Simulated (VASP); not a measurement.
# WS2 in VASP: single point with r2SCAN+rVV10

Aim: the single point of WS2 with r2SCAN+rVV10.

Program: VASP 6.6.1. These are calculated values, not measurements. Logs are shortened: lines on timing, memory, paths and dates and some standing lists are left out, and cuts for length are marked.

**1. The cell of the first run**

The cell holds a slab with vacuum, 3 atoms: a = 3.202 Å, b = 3.202 Å, c = 24.540 Å, α = 90.00°, β = 90.00°, γ = 120.00°.

**2. Single point, r2SCAN+rVV10**

POSCAR reads:

```
WS2
1.0
    3.2015153608      0.0000000000      0.0000000000
   -1.6007576804      2.7725936331      0.0000000000
    0.0000000000      0.0000000000     24.5400000000
S W
2 1
Direct
    0.6666666667      0.3333333333      0.2958332840
    0.6666666667      0.3333333333      0.4223336805
    0.3333333333      0.6666666667      0.3590815455
```

INCAR.step1 reads:

```
ALGO = Normal ; DIPOL = 0.5 0.5 0.359
EDIFF = 1E-5 ; ENCUT = 440
GGA = PE ; GGA_COMPAT = False
IDIPOL = 3 ; ISMEAR = 0
LASPH = True ; LCHARG = False
LDIPOL = True ; LREAL = False
LWAVE = True ; NBANDS = 20
NELM = 120 ; NELMDL = -8
PREC = Accurate ; SIGMA = 0.04
```

INCAR.step2 reads:

```
ALGO = Normal ; BPARAM = 11.95
CPARAM = 0.0093 ; DIPOL = 0.5 0.5 0.359
EDIFF = 1E-6 ; ENCUT = 440
GGA_COMPAT = False ; IDIPOL = 3
ISIF = 2 ; ISMEAR = 0
ISTART = 1 ; IVDW_NL = 2
LASPH = True ; LCHARG = False
LDIPOL = True ; LMIXTAU = True
LREAL = False ; LUSE_VDW = True
LWAVE = False ; METAGGA = R2SCAN
NBANDS = 20 ; NELM = 120
PREC = Accurate ; SIGMA = 0.04
```

KPOINTS reads:

```
k-points
0
Gamma
  12 12 1
```

Potentials or basis: VASP PAW PBE potentials, release 64 (S, W_sv).

Launch:

```console
> cat potpaw_PBE.64/S/POTCAR potpaw_PBE.64/W_sv/POTCAR > POTCAR
> cp INCAR.step1 INCAR
> mpirun -np 1 vasp_std > vasp.out
> cp INCAR.step2 INCAR
> mpirun -np 1 vasp_std > vasp.out
```

OUTCAR:

```text
BPARAM = 11.95
   EDIFF = 1E-6
   ENCUT = 440
   ISIF = 2
   ISMEAR = 0
   ISTART = 1
   IVDW_NL = 2
   LASPH = True
   LREAL = False
   METAGGA = R2SCAN
   NELM = 120
   PREC = Accurate

 ion  position               nearest neighbor table
   1  0.667  0.333  0.296-   3 2.41   3 2.41   3 2.41
   2  0.667  0.333  0.422-   3 2.41   3 2.41   3 2.41
   3  0.333  0.667  0.359-   1 2.41   1 2.41   1 2.41   2 2.41   2 2.41   2 2.41

  LATTYP: Found a hexagonal cell.
 ALAT       =     3.2015153608
 C/A-ratio  =     7.6651201804

  Lattice vectors:

 A1 = (   3.2015153608,   0.0000000000,   0.0000000000)
 A2 = (  -1.6007576804,   2.7725936331,   0.0000000000)
 A3 = (   0.0000000000,   0.0000000000,  24.5400000000)

Analysis of symmetry for initial positions (statically):
=====================================================================
 Subroutine PRICEL returns:
 Original cell was already a primitive cell.

 Routine SETGRP: Setting up the symmetry group for a
 hexagonal supercell.

 Subroutine GETGRP returns: Found 12 space group operations
 (whereof  6 operations were pure point group operations)
 out of a pool of 24 trial point group operations.

The static configuration has the point symmetry C_3v.
 The point group associated with its full space group is D_3h.

Analysis of symmetry for dynamics (positions and initial velocities):
=====================================================================
 Subroutine PRICEL returns:
 Original cell was already a primitive cell.

 Routine SETGRP: Setting up the symmetry group for a
 hexagonal supercell.

 Subroutine GETGRP returns: Found 12 space group operations
 (whereof  6 operations were pure point group operations)
 out of a pool of 24 trial point group operations.

The dynamic configuration has the point symmetry C_3v.
 The point group associated with its full space group is D_3h.

 Subroutine INISYM returns: Found 12 space group operations
 (whereof  6 operations are pure point group operations),
 and found     1 'primitive' translations

----------------------------------------------------------------------------------------

                                     Primitive cell

  volume of cell :     217.8293

  direct lattice vectors                    reciprocal lattice vectors
     3.201515361  0.000000000  0.000000000     0.312352086  0.180336561  0.000000000
    -1.600757680  2.772593633  0.000000000     0.000000000  0.360673121  0.000000000
     0.000000000  0.000000000 24.540000000     0.000000000  0.000000000  0.040749796

  length of vectors
[... 79 lines left out ...]
   LREAL  =      F    real-space projection
[... 7 lines left out ...]
   TEBEG  =    0.0;   TEEND  =   0.0 temperature during run
   PSTRESS=    0.0 pullay stress
   NELECT =      26.0000    total number of electrons
   NUPDOWN=      -1.0000    fix difference up-down
   EMIN   =  10.00;   EMAX   =-10.00  energy-range for DOS
   EFERMI =   0.00;   METHOD = LEGACY
   ISMEAR =     0;   SIGMA  =   0.04  broadening in eV -4-tet -1-fermi 0-gaus
   EFERMI_NEDOS =   21; number of points for ismear=-14 and -15
   IALGO  =     38    algorithm
   IMIX   =      4    mixing-type and parameters
     AMIX     =   0.40;   BMIX     =  1.00
     AMIX_MAG =   1.60;   BMIX_MAG =  1.00
  volume/ion in A,a.u.               =      72.61       489.99
  Fermi-wavevector in a.u.,A,eV,Ry     =   0.806047  1.523208  8.839870  0.649712
  Thomas-Fermi vector in A             =   1.914406
   LORBIT       =      0    0 simple, 1 ext, 2 COOP (PROOUT), +10 PAW based schemes
   METAGGA = R2SCAN    functional components
   LHFCALC =     F    Hartree Fock is set to
   AEXX    =    0.0000 exact exchange contribution
   IVDW_NL    =     2    kernel type
   BPARAM     =11.9500
   IVDW    =     0    specifies the selected vdW correction
   LEPSILON=     F    determine dielectric tensor
   LRPA    =     F    only Hartree local field effects (RPA)
 non-spin polarized calculation
 Gauss-broadening in eV      SIGMA  =   0.04
  energy-cutoff  :      440.00
  volume of cell :      217.83
 maximum number of plane-waves:      4655
 NGX is ok and might be reduce to    24
   NGX = 11   NGY = 11   NGZ = 83

 number of electron      26.0000001 magnetization

 dipolmoment           0.000000      0.000000     -0.000652 electrons x Angstroem

 Free energy of the ion-electron system (eV)
  ---------------------------------------------------
  ext. energy  EPLUGINS =         0.00000000
  ---------------------------------------------------
  free energy    TOTEN  =       -69.38319113 eV

  energy without entropy =      -69.38319113  energy(sigma->0) =      -69.38319113

 E-fermi :  -2.4245     XC(G=0):  -3.1677

 val. band max:       -2.7774780409   @ k =   0.0000   0.0000   0.0000
 cond. band min:      -1.0380554302   @ k =   0.3333   0.3333   0.0000
 fundamental gap:      1.7394226107
 Fermi energy:        -2.4245448136

 k-point     1 :       0.0000    0.0000    0.0000
  band No.  band energies     occupation
      1     -78.8375      2.00000
      2     -42.4107      2.00000
      3     -42.2787      2.00000
      4     -42.2787      2.00000
      5     -18.2942      2.00000
      6     -16.5436      2.00000
[... 426 lines left out ...]
     19       4.5100      0.00000
     20       7.0600      0.00000

------------------------ aborting loop because EDIFF is reached ----------------------------------------

 vacuum level on the upper side and lower side of the slab       (xc-potential included)         0.041         0.053

  FORCE on cell =-STRESS in cart. coord.  units (eV):
  Direction    XX          YY          ZZ          XY          YZ          ZX
  --------------------------------------------------------------------------------------
  -------------------------------------------------------------------------------------
  Total       -0.9035073     -0.9035073      0.0616976      0.0000000      0.0000000     -0.0000000
  in kB       -6.6454730     -6.6454730      0.4537979      0.0000000      0.0000000     -0.0000000
  external PRESSURE =      -4.2790494 kB  Pullay stress =       0.0000000 kB

 VOLUME and BASIS-vectors are now :
 -----------------------------------------------------------------------------
  energy-cutoff  :      440.00
  volume of cell :      217.83
      direct lattice vectors                 reciprocal lattice vectors
     3.201515361  0.000000000  0.000000000     0.312352086  0.180336561  0.000000000
    -1.600757680  2.772593633  0.000000000     0.000000000  0.360673121  0.000000000
     0.000000000  0.000000000 24.540000000     0.000000000  0.000000000  0.040749796

 POSITION                                       TOTAL-FORCE (eV/Angst)
 -----------------------------------------------------------------------------------
      1.60076      0.92420      7.25975        -0.000000      0.000000     -0.028727
      1.60076      0.92420     10.36407        -0.000000      0.000000      0.028727
     -0.00000      1.84840      8.81186         0.000000      0.000000     -0.000000
 -----------------------------------------------------------------------------------
    total drift:                               -0.000000      0.000000     -0.094848

  FREE ENERGIE OF THE ION-ELECTRON SYSTEM (eV)
  ---------------------------------------------------
  free  energy   TOTEN  =       -69.3831911323 eV

  energy  without entropy=      -69.3831911323  energy(sigma->0) =      -69.38319113

 vacuum level on the upper side and lower side of the slab         3.126         3.140
```

OUTCAR.step1:

```text
EDIFF = 1E-5
   ENCUT = 440
   GGA = PE
   ISMEAR = 0
   LASPH = True
   LREAL = False
   NELM = 120
   NELMDL = -8
   PREC = Accurate

[... 659 lines left out ...]
     -0.00000      1.84840      8.81186         0.000000      0.000000     -0.000000
 -----------------------------------------------------------------------------------
    total drift:                               -0.000000      0.000000     -0.094832

  FREE ENERGIE OF THE ION-ELECTRON SYSTEM (eV)
  ---------------------------------------------------
  free  energy   TOTEN  =       -23.6676007963 eV

  energy  without entropy=      -23.6676007963  energy(sigma->0) =      -23.66760080

 vacuum level on the upper side and lower side of the slab         3.056         3.069
```

Run time: 9.6 min. Hardware: 1 thread of Intel Xeon 8481C, shared host; peak memory 0.7 GiB.

What came out:

```yaml
Free_energy: -69.3832 eV
Largest_force: 0.029 eV/Å
Band_gap_on_the_k_mesh: 1.74 eV (least direct gap 1.84 eV)
```

Forces in eV/Å, atoms in the order of the input:
```
S    0.000  0.000 -0.029
S    0.000  0.000  0.029
W    0.000  0.000  0.000
```

Levels at points of the mesh, in eV from the valence-band top:
```tsv
k point	band 10	band 11	band 12	band 13	band 14	band 15	band 16	band 17
(0.00, 0.00, 0.00)	-2.23	-1.91	-1.91	0.00	2.95	2.95	3.14	3.14
(0.50, 0.00, 0.00)	-3.72	-2.27	-1.56	-1.04	2.84	3.32	4.32	4.91
```

Caveat: the PAW data sets were made with another functional, which shifts forces and pressure a little; spin-orbit coupling is left out, which moves the levels of the heavy elements.
